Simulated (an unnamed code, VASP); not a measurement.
Mg2InPtC6N6: VASP beside the unnamed code

```
Mg In Pt C N
1.0
     0.00000    5.18450    5.18450
     5.18450    0.00000    5.18450
     5.18450    5.18450    0.00000
Mg In Pt C N
2 1 1 6 6
Direct
  0.25000 0.25000 0.25000
  0.75000 0.75000 0.75000
  0.50000 0.50000 0.50000
  0.00000 0.00000 0.00000
  0.81512 0.18488 0.18488
  0.18488 0.81512 0.18488
  0.18488 0.18488 0.81512
  0.18488 0.81512 0.81512
  0.81512 0.18488 0.81512
  0.81512 0.81512 0.18488
  0.70229 0.29771 0.29771
  0.29771 0.70229 0.29771
  0.29771 0.29771 0.70229
  0.29771 0.70229 0.70229
  0.70229 0.29771 0.70229
  0.70229 0.70229 0.29771
```

Alike in both runs: task relaxation of cell and atoms; functional PBE; k mesh 4 × 4 × 4; occupations gaussian, width 0.1 eV; no spin polarisation.

|  | VASP | unnamed code |
| --- | --- | --- |
| version | VASP 6.6.1 | unnamed code |
| potentials or method | VASP PAW PBE potentials, release 64 (Mg, In_d, Pt, C, N), cutoff 600 eV | scalar-relativistic, plane waves, PAW |
| valence electrons in the cell | 81 | 105 |

|  | VASP | unnamed code | unnamed code less VASP |
| --- | --- | --- | --- |
| gap on the k mesh at the Fermi level, each at its own relaxed structure (eV) | none | none | - |
| relaxed volume (Å³/atom) | 21.31 | 21.26 | -0.052 |
| relaxed length of the cell vector where the two differ most in proportion (Å) | 7.842 | 7.835 | -0.0064 |

A gap of «none» marks a metal or a gap that the smearing closes. VASP's potentials hold 81 valence electrons a cell and the unnamed code's 105, so a difference there can come from the potentials and not from the codes.

Neither program's run includes spin-orbit coupling. Noted on VASP's run: the standard files for N, O and F lose accuracy on very short bonds; the volume moved by over 15 %.

Cost of the runs:

- unnamed code: 85 s of wall time on 1 thread of an AMD EPYC 7B13 (Zen 3), started by `dft run input.yaml --threads 1 --pin off --max-ram 2560MiB --backend cpu --events-out ev --progress --plain --runs-dir out`.

Each run was timed once on a shared host, so it is rough. The unnamed code's time covers its whole relaxation, of 9 steps. The unnamed code was a development build.
